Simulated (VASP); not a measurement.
## Si63B (a cell with a defect): single point with PBEsol

The system is Si63B (a cell with a defect).

```
Si B
1.0
    10.86558    0.00000    0.00000
     0.00000   10.86558    0.00000
     0.00000    0.00000   10.86558
Si B
63 1
Direct
  0.00000 0.00000 0.00000
  0.00000 0.00000 0.50000
  0.00000 0.50000 0.00000
  0.00000 0.50000 0.50000
  0.50000 0.00000 0.00000
  0.50000 0.00000 0.50000
  0.50000 0.50000 0.00000
  0.12500 0.12500 0.12500
  0.12500 0.12500 0.62500
  0.12500 0.62500 0.12500
  0.12500 0.62500 0.62500
  0.62500 0.12500 0.12500
  0.62500 0.12500 0.62500
  0.62500 0.62500 0.12500
  0.62500 0.62500 0.62500
  0.25000 0.25000 0.00000
  0.25000 0.25000 0.50000
  0.25000 0.75000 0.00000
  0.25000 0.75000 0.50000
  0.75000 0.25000 0.00000
  0.75000 0.25000 0.50000
  0.75000 0.75000 0.00000
  0.75000 0.75000 0.50000
  0.37500 0.37500 0.12500
  0.37500 0.37500 0.62500
  0.37500 0.87500 0.12500
  0.37500 0.87500 0.62500
  0.87500 0.37500 0.12500
  0.87500 0.37500 0.62500
  0.87500 0.87500 0.12500
  0.87500 0.87500 0.62500
  0.25000 0.00000 0.25000
  0.25000 0.00000 0.75000
  0.25000 0.50000 0.25000
  0.25000 0.50000 0.75000
  0.75000 0.00000 0.25000
  0.75000 0.00000 0.75000
  0.75000 0.50000 0.25000
  0.75000 0.50000 0.75000
  0.37500 0.12500 0.37500
  0.37500 0.12500 0.87500
  0.37500 0.62500 0.37500
  0.37500 0.62500 0.87500
  0.87500 0.12500 0.37500
  0.87500 0.12500 0.87500
  0.87500 0.62500 0.37500
  0.87500 0.62500 0.87500
  0.00000 0.25000 0.25000
  0.00000 0.25000 0.75000
  0.00000 0.75000 0.25000
  0.00000 0.75000 0.75000
  0.50000 0.25000 0.25000
  0.50000 0.25000 0.75000
  0.50000 0.75000 0.25000
  0.50000 0.75000 0.75000
  0.12500 0.37500 0.37500
  0.12500 0.37500 0.87500
  0.12500 0.87500 0.37500
  0.12500 0.87500 0.87500
  0.62500 0.37500 0.37500
  0.62500 0.37500 0.87500
  0.62500 0.87500 0.37500
  0.62500 0.87500 0.87500
  0.50000 0.50000 0.50000
```

```json
{
 "Program": "VASP 6.6.1",
 "Task": "single point",
 "Functional": "PBEsol",
 "Potentials or basis": "VASP PAW PBE potentials, release 64 (Si, B)",
 "Cutoff": "420 eV",
 "k mesh": "1 × 1 × 1, shifted",
 "Occupations": "fermi-dirac, width 0.05 eV",
 "Spin": "no spin polarisation",
 "Dipole correction": "no",
 "Charge": "-1",
 "Further INCAR settings": "LREAL = Auto; ALGO = Normal; EDIFF = 1e-06; NBANDS = 166; ISYM = 0; NELECT = 256.0"
}
```

- Largest force: 2.201 eV/Å

Forces on the atoms (eV/Å):
```
Si   0.000  0.000  0.000
Si   0.000  0.000  0.000
Si   0.000  0.000  0.000
Si   0.000  0.000  0.000
Si   0.000  0.000  0.000
Si   0.000  0.000  0.000
Si   0.000  0.000  0.000
Si   0.016  0.016  0.016
Si  -0.016 -0.016 -0.095
Si  -0.016 -0.095 -0.016
Si   0.028  0.022  0.022
Si  -0.095 -0.016 -0.016
Si   0.022  0.028  0.022
Si   0.022  0.022  0.028
Si  -1.271 -1.271 -1.271
Si   0.013  0.013 -0.027
Si   0.038  0.038  0.167
Si   0.013 -0.013  0.027
Si   0.038 -0.038 -0.167
Si  -0.013  0.013  0.027
Si  -0.038  0.038 -0.167
Si  -0.013 -0.013 -0.027
Si  -0.038 -0.038  0.167
Si  -0.022 -0.022  0.028
Si   1.271  1.271 -1.271
Si   0.095  0.016 -0.016
Si  -0.022 -0.028  0.022
Si   0.016  0.095 -0.016
Si  -0.028 -0.022  0.022
Si  -0.016 -0.016  0.016
Si   0.016  0.016 -0.095
Si   0.013 -0.027  0.013
Si   0.013  0.027 -0.013
Si   0.038  0.167  0.038
Si   0.038 -0.167 -0.038
Si  -0.013  0.027  0.013
Si  -0.013 -0.027 -0.013
Si  -0.038 -0.167  0.038
Si  -0.038  0.167 -0.038
Si  -0.022  0.028 -0.022
Si   0.095 -0.016  0.016
Si   1.271 -1.271  1.271
Si  -0.022  0.022 -0.028
Si   0.016 -0.016  0.095
Si  -0.016  0.016 -0.016
Si  -0.028  0.022 -0.022
Si   0.016 -0.095  0.016
Si  -0.027  0.013  0.013
Si   0.027  0.013 -0.013
Si   0.027 -0.013  0.013
Si  -0.027 -0.013 -0.013
Si   0.167  0.038  0.038
Si  -0.167  0.038 -0.038
Si  -0.167 -0.038  0.038
Si   0.167 -0.038 -0.038
Si   0.028 -0.022 -0.022
Si  -0.016  0.095  0.016
Si  -0.016  0.016  0.095
Si   0.016 -0.016 -0.016
Si  -1.271  1.271  1.271
Si   0.022 -0.022 -0.028
Si   0.022 -0.028 -0.022
Si  -0.095  0.016  0.016
B    0.000  0.000  0.000
```

Levels at points of the mesh, in eV from the Fermi level:
| k point | band 124 | band 125 | band 126 | band 127 | band 128 | band 129 | band 130 | band 131 | band 132 | band 133 |
| --- | --- | --- | --- | --- | --- | --- | --- | --- | --- | --- |
| (0.25, 0.25, 0.25) | -1.08 | -0.93 | -0.93 | -0.48 | -0.48 | 0.49 | 0.51 | 0.51 | 0.98 | 0.98 |

Run time: 19 min on 1 thread of AMD EPYC 7R13 Processor (Zen 3) (shared host), peak memory 1.1 GiB.

Caveat: the cell carries a net charge on a neutralising background, which shifts energy and pressure; the cell is charged against a uniform background, so pressure and absolute levels hang on convention; the PAW data sets were made with another functional, which shifts forces and pressure a little.
